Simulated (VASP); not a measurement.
# MgBrF in VASP: further runs

Aim: see how the results for MgBrF move with the level of theory and the settings. Levels: LDA, PBEsol, PBE. Tasks: single point.

All numbers are computed with VASP 6.6.1; they aren't measurements. Logs are shortened: lines on timing, memory, paths and dates and some standing lists are left out, and cuts for length are marked.

**1. The cell of the first run**

The cell holds a slab with vacuum, 3 atoms: a = 3.415 Å, b = 3.415 Å, c = 28.988 Å, α = 90.00°, β = 90.00°, γ = 120.00°.

**2. Single point, LDA**

File INCAR:

```
PREC = Accurate
ENCUT = 520
EDIFF = 1E-6
ISMEAR = -1
SIGMA = 0.02
LREAL = False
LASPH = True
NELM = 100
ALGO = Normal
ISIF = 2
LWAVE = False
LCHARG = False
LDIPOL = True
IDIPOL = 3
DIPOL = 0.5 0.5 0.310
GGA = CA
NBANDS = 15
```

File KPOINTS:

```
Automatic mesh
0
Gamma
  12 12 1
```

File POSCAR:

```
MgBrF
1.0
    3.4148725013      0.0000000000      0.0000000000
   -1.7074362506      2.9573663368      0.0000000000
    0.0000000000      0.0000000000     28.9875577360
Mg F Br
1 1 1
Direct
    0.0000000000      0.0000000000      0.3199042742
    0.3333333333      0.6666666667      0.3475783633
    0.6666666667      0.3333333333      0.2639514711
```

Potentials or basis: VASP PAW LDA potentials, release 64 (Mg, F, Br).

On the command line:

```console
> cat potpaw_LDA.64/Mg/POTCAR potpaw_LDA.64/F/POTCAR potpaw_LDA.64/Br/POTCAR > POTCAR
> mpirun -np 1 vasp_std > vasp.out
```

OUTCAR:

```text
PREC = Accurate
   ENCUT = 520
   EDIFF = 1E-6
   ISMEAR = -1
   LREAL = False
   LASPH = True
   NELM = 100
   ISIF = 2
   GGA = CA

 ion  position               nearest neighbor table
   1  0.000  0.000  0.320-   2 2.13   2 2.13   2 2.13   3 2.55   3 2.55   3 2.55
   2  0.333  0.667  0.348-   1 2.13   1 2.13   1 2.13
   3  0.667  0.333  0.264-   1 2.55   1 2.55   1 2.55

  LATTYP: Found a hexagonal cell.
 ALAT       =     3.4148725013
 C/A-ratio  =     8.4886207977

  Lattice vectors:

 A1 = (   3.4148725013,   0.0000000000,   0.0000000000)
 A2 = (  -1.7074362506,   2.9573663368,   0.0000000000)
 A3 = (   0.0000000000,   0.0000000000,  28.9875577360)

Analysis of symmetry for initial positions (statically):
=====================================================================
 Subroutine PRICEL returns:
 Original cell was already a primitive cell.

 Routine SETGRP: Setting up the symmetry group for a
 hexagonal supercell.

 Subroutine GETGRP returns: Found  6 space group operations
 (whereof  6 operations were pure point group operations)
 out of a pool of 24 trial point group operations.

The static configuration has the point symmetry C_3v.

Analysis of symmetry for dynamics (positions and initial velocities):
=====================================================================
 Subroutine PRICEL returns:
 Original cell was already a primitive cell.

 Routine SETGRP: Setting up the symmetry group for a
 hexagonal supercell.

 Subroutine GETGRP returns: Found  6 space group operations
 (whereof  6 operations were pure point group operations)
 out of a pool of 24 trial point group operations.

The dynamic configuration has the point symmetry C_3v.

 Subroutine INISYM returns: Found  6 space group operations
 (whereof  6 operations are pure point group operations),
 and found     1 'primitive' translations

----------------------------------------------------------------------------------------

                                     Primitive cell

  volume of cell :     292.7462

  direct lattice vectors                    reciprocal lattice vectors
     3.414872501  0.000000000  0.000000000     0.292836702  0.169069349  0.000000000
    -1.707436251  2.957366337  0.000000000     0.000000000  0.338138697  0.000000000
     0.000000000  0.000000000 28.987557736     0.000000000  0.000000000  0.034497560

  length of vectors
     3.414872501  3.414872501 28.987557736     0.338138697  0.338138697  0.034497560

  position of ions in fractional coordinates (direct lattice)
     0.000000000  0.000000000  0.319904274
     0.333333333  0.666666667  0.347578363
     0.666666667  0.333333333  0.263951471

  ion indices of the primitive-cell ions
   primitive index   ion index
                 1           1
                 2           2
                 3           3

----------------------------------------------------------------------------------------

 KPOINTS: Automatic mesh

Automatic generation of k-mesh.
 Grid dimensions read from file:
 generate k-points for:   12   12    1

 Generating k-lattice:

  Cartesian coordinates                     Fractional coordinates (reciprocal lattice)
     0.024403058  0.014089112  0.000000000     0.083333333  0.000000000  0.000000000
     0.000000000  0.028178225  0.000000000     0.000000000  0.083333333  0.000000000
     0.000000000  0.000000000  0.034497560     0.000000000  0.000000000  1.000000000

  Length of vectors
     0.028178225  0.028178225  0.034497560

  Shift w.r.t. Gamma in fractional coordinates (k-lattice)
     0.000000000  0.000000000  0.000000000

 Subroutine IBZKPT returns following result:
 ===========================================

 Found     19 irreducible k-points:

 Following reciprocal coordinates:
            Coordinates               Weight
  0.000000  0.000000  0.000000      1.000000
  0.083333  0.000000  0.000000      6.000000
  0.166667 -0.000000  0.000000      6.000000
  0.250000  0.000000  0.000000      6.000000
  0.333333 -0.000000  0.000000      6.000000
  0.416667 -0.000000  0.000000      6.000000
[... 11 lines left out ...]
  0.333333  0.250000  0.000000     12.000000
  0.333333  0.333333  0.000000      2.000000
   k-points           NKPTS =     19   k-points in BZ     NKDIM =     19   number of bands    NBANDS=     15
   number of dos      NEDOS =    301   number of ions     NIONS =      3
   total plane-waves  NPLWV = 169344
   dimension x,y,z NGX =    28 NGY =   28 NGZ =  216
   dimension x,y,z NGXF=    56 NGYF=   56 NGZF=  432
   ions per type =               1   1   1
   NGX,Y,Z   is equivalent  to a cutoff of  13.63, 13.63, 12.39 a.u.
   NGXF,Y,Z  is equivalent  to a cutoff of  27.26, 27.26, 24.78 a.u.
 SYSTEM =  unknown system
   PREC   = accura    normal or accurate (medium, high low for compatibility)
   ISTART =      0    job   : 0-new  1-cont  2-samecut
   ICHARG =      2    charge: 1-file 2-atom 10-const
   ISPIN  =      1    spin polarized calculation?
   LNONCOLLINEAR =      F non collinear calculations
   LSORBIT =      F    spin-orbit coupling
   LASPH  =      T    aspherical Exc in radial PAW
   ENCUT  =  520.0 eV  38.22 Ry    6.18 a.u.   6.35  6.35 53.90*2*pi/ulx,y,z
   NELM   =    100;   NELMIN=  2; NELMDL= -5     # of ELM steps
   EDIFF  = 0.1E-05   stopping-criterion for ELM
   LREAL  =      F    real-space projection
   EDIFFG = 0.1E-04   stopping-criterion for IOM
   NSW    =      0    number of steps for IOM
   IBRION =     -1    ionic relax: 0-MD 1-quasi-New 2-CG
   NFREE  =      0    steps in history (QN), initial steepest desc. (CG)
   ISIF   =      2    stress and relaxation
   ISYM   =      2    0-nonsym 1-usesym 2-fastsym
   POTIM  = 0.5000    time-step for ionic-motion
   TEBEG  =    0.0;   TEEND  =   0.0 temperature during run
   PSTRESS=    0.0 pullay stress
   NELECT =      16.0000    total number of electrons
   NUPDOWN=      -1.0000    fix difference up-down
   EMIN   =  10.00;   EMAX   =-10.00  energy-range for DOS
   EFERMI =   0.00;   METHOD = LEGACY
   ISMEAR =    -1;   SIGMA  =   0.02  broadening in eV -4-tet -1-fermi 0-gaus
   EFERMI_NEDOS =   21; number of points for ismear=-14 and -15
   IALGO  =     38    algorithm
   IMIX   =      4    mixing-type and parameters
     AMIX     =   0.40;   BMIX     =  1.00
     AMIX_MAG =   1.60;   BMIX_MAG =  1.00
  volume/ion in A,a.u.               =      97.58       658.52
  Fermi-wavevector in a.u.,A,eV,Ry     =   0.621276  1.174041  5.251625  0.385984
  Thomas-Fermi vector in A             =   1.680723
   LORBIT       =      0    0 simple, 1 ext, 2 COOP (PROOUT), +10 PAW based schemes
   GGA     = CA    functional components
   LHFCALC =     F    Hartree Fock is set to
   AEXX    =    0.0000 exact exchange contribution
   IVDW    =     0    specifies the selected vdW correction
   LEPSILON=     F    determine dielectric tensor
   LRPA    =     F    only Hartree local field effects (RPA)
 non-spin polarized calculation
  energy-cutoff  :      520.00
  volume of cell :      292.75
 maximum number of plane-waves:      7939
 NGX is ok and might be reduce to    28
   NGX = 13   NGY = 13   NGZ =107

 dipolmoment           0.000000      0.000000      0.000010 electrons x Angstroem

 number of electron      15.9999995 magnetization

 dipolmoment           0.000000      0.000000     -0.090192 electrons x Angstroem

 Free energy of the ion-electron system (eV)
  ---------------------------------------------------
  ext. energy  EPLUGINS =         0.00000000
  ---------------------------------------------------
  free energy    TOTEN  =       -13.23300934 eV

  energy without entropy =      -13.23300934  energy(sigma->0) =      -13.23300934

 E-fermi :  -3.8511     XC(G=0):  -2.0288

 val. band max:       -4.3300616291   @ k =   0.0000   0.0000   0.0000
 cond. band min:      -1.8291926121   @ k =   0.0000   0.0000   0.0000
 fundamental gap:      2.5008690169
 Fermi energy:        -3.8510743414

 k-point     1 :       0.0000    0.0000    0.0000
  band No.  band energies     occupation
      1     -27.6894      2.00000
      2     -19.0521      2.00000
      3      -9.8158      2.00000
      4      -9.5346      2.00000
      5      -9.5346      2.00000
      6      -7.2621      2.00000
      7      -4.3301      2.00000
      8      -4.3301      2.00000
      9      -1.8292      0.00000
     10       0.6101      0.00000
     11       0.9823      0.00000
     12       1.5484      0.00000
     13       1.9586      0.00000
     14       2.4173      0.00000
     15       2.6984      0.00000

 k-point     2 :       0.0833    0.0000    0.0000
  band No.  band energies     occupation
      1     -27.6813      2.00000
      2     -18.9991      2.00000
      3      -9.8205      2.00000
      4      -9.6058      2.00000
      5      -9.5490      2.00000
      6      -7.1896      2.00000
      7      -4.7671      2.00000
      8      -4.4123      2.00000
      9      -1.6576      0.00000
     10       0.7337      0.00000
     11       1.1080      0.00000
     12       1.6960      0.00000
     13       2.0817      0.00000
     14       2.6603      0.00000
     15       2.8633      0.00000
[... 275 lines left out ...]
      3     -10.5252      2.00000
      4     -10.1640      2.00000
      5      -9.5489      2.00000
      6      -7.8741      2.00000
      7      -6.8366      2.00000
      8      -6.2527      2.00000
      9       1.7547      0.00000
     10       2.6980      0.00000
     11       3.4831      0.00000
     12       3.7780      0.00000
     13       4.9440      0.00000
     14       5.2655      0.00000
     15       5.5305      0.00000

 k-point    19 :       0.3333    0.3333    0.0000
  band No.  band energies     occupation
      1     -27.5519      2.00000
      2     -17.9783      2.00000
      3     -10.4111      2.00000
      4     -10.3276      2.00000
      5      -9.5266      2.00000
      6      -7.7464      2.00000
      7      -7.1995      2.00000
      8      -6.2197      2.00000
      9       2.0430      0.00000
     10       2.9302      0.00000
     11       3.1931      0.00000
     12       3.6696      0.00000
     13       5.5358      0.00000
     14       5.7877      0.00000
     15       6.2789      0.00000

------------------------ aborting loop because EDIFF is reached ----------------------------------------

 vacuum level on the upper side and lower side of the slab       (xc-potential included)        -0.802         0.784

  FORCE on cell =-STRESS in cart. coord.  units (eV):
  Direction    XX          YY          ZZ          XY          YZ          ZX
  --------------------------------------------------------------------------------------
  -------------------------------------------------------------------------------------
  Total       -0.2199688     -0.2199688     -0.1044469     -0.0000000      0.0000000     -0.0000000
  in kB       -1.2038722     -1.2038722     -0.5716299     -0.0000000      0.0000000     -0.0000000
  external PRESSURE =      -0.9931247 kB  Pullay stress =       0.0000000 kB

 VOLUME and BASIS-vectors are now :
 -----------------------------------------------------------------------------
  energy-cutoff  :      520.00
  volume of cell :      292.75
      direct lattice vectors                 reciprocal lattice vectors
     3.414872501  0.000000000  0.000000000     0.292836702  0.169069349  0.000000000
    -1.707436251  2.957366337  0.000000000     0.000000000  0.338138697  0.000000000
     0.000000000  0.000000000 28.987557736     0.000000000  0.000000000  0.034497560

 POSITION                                       TOTAL-FORCE (eV/Angst)
 -----------------------------------------------------------------------------------
      0.00000      0.00000      9.27324        -0.000000      0.000000      0.000076
     -0.00000      1.97158     10.07545         0.000000     -0.000000     -0.026585
      1.70744      0.98579      7.65131        -0.000000      0.000000      0.026508
 -----------------------------------------------------------------------------------
    total drift:                                0.000001     -0.000001      0.001533

  FREE ENERGIE OF THE ION-ELECTRON SYSTEM (eV)
  ---------------------------------------------------
  free  energy   TOTEN  =       -13.2330093372 eV

  energy  without entropy=      -13.2330093372  energy(sigma->0) =      -13.23300934

 vacuum level on the upper side and lower side of the slab         0.595         2.212
```

Wall time 2.2 min (1 thread of Intel Xeon Platinum 8259CL at 2.50GHz (Skylake/Cascade Lake), shared host); peak memory 0.38 GiB.

What came out:

```yaml
Free_energy: -13.2330 eV
Largest_force: 0.027 eV/Å
Band_gap_on_the_k_mesh: 2.50 eV
```

Forces in eV/Å, atoms in the order of the input:
```
Mg   0.000  0.000  0.000
F    0.000  0.000 -0.027
Br   0.000  0.000  0.027
```

Levels at points of the mesh, in eV from the valence-band top:
| k point | band 6 | band 7 | band 8 | band 9 | band 10 | band 11 |
| --- | --- | --- | --- | --- | --- | --- |
| (0.00, 0.00, 0.00) | -2.93 | 0.00 | 0.00 | 2.50 | 4.94 | 5.31 |
| (0.50, 0.00, 0.00) | -3.89 | -2.02 | -1.02 | 5.33 | 6.46 | 6.81 |

**3. Single point, PBEsol**

This run uses another cell than the first one.

File INCAR:

```
SYSTEM = MgBrF
PREC     = Accurate       ! precision mode
ENCUT    = 520            ! plane-wave cutoff, eV
EDIFF    = 1E-6           ! SCF threshold, eV
ISMEAR   = -1             ! smearing method
SIGMA    = 0.02           ! smearing width, eV
LREAL    = .FALSE.        ! projectors in reciprocal space
LASPH    = .TRUE.         ! aspherical terms in the spheres
NELM     = 100            ! most SCF steps
ALGO     = Normal         ! electronic algorithm
ISIF     = 2              ! what is computed and relaxed
LWAVE    = .FALSE.        ! write WAVECAR
LCHARG   = .FALSE.        ! write CHGCAR
LDIPOL   = .TRUE.       
IDIPOL   = 3            
DIPOL    = 0.5 0.5 0.310
GGA      = PS             ! functional
NBANDS   = 15             ! bands
```

File KPOINTS:

```
regular mesh
0
G
  12 12 1
  0 0 0
```

File POSCAR:

```
MgBrF
1.0
    3.4670319440      0.0000000000      0.0000000000
   -1.7335159720      3.0025377393      0.0000000000
    0.0000000000      0.0000000000     28.9875577360
Mg F Br
1 1 1
Direct
    0.0000000000      0.0000000000      0.3197989273
    0.3333333333      0.6666666667      0.3481608055
    0.6666666667      0.3333333333      0.2634743758
```

Potentials or basis: VASP PAW PBE potentials, release 64 (Mg, F, Br).

On the command line:

```console
> cat potpaw_PBE.64/Mg/POTCAR potpaw_PBE.64/F/POTCAR potpaw_PBE.64/Br/POTCAR > POTCAR
> mpirun -np 1 vasp_std > vasp.out
```

It took 2.6 min on 1 thread of Intel Xeon Platinum 8259CL at 2.50GHz (Skylake/Cascade Lake), shared host; peak memory 0.47 GiB.

Results (log left out):

```yaml
Free_energy: -12.4072 eV
Largest_force: 0.017 eV/Å
Band_gap_on_the_k_mesh: 2.81 eV
```

Forces on the atoms (eV/Å):
```
Mg   0.000  0.000 -0.005
F    0.000  0.000 -0.012
Br   0.000  0.000  0.017
```

Levels at points of the mesh, in eV from the valence-band top:
```
           k point  band 6  band 7  band 8  band 9  band 10  band 11
(0.00, 0.00, 0.00)   -2.68    0.00    0.00    2.81     4.99     5.37
(0.50, 0.00, 0.00)   -3.58   -1.87   -0.95    5.52     6.57     7.07
```

Caveat: the PAW data sets were made with another functional, which shifts forces and pressure a little.

[end of part 1 of 3]
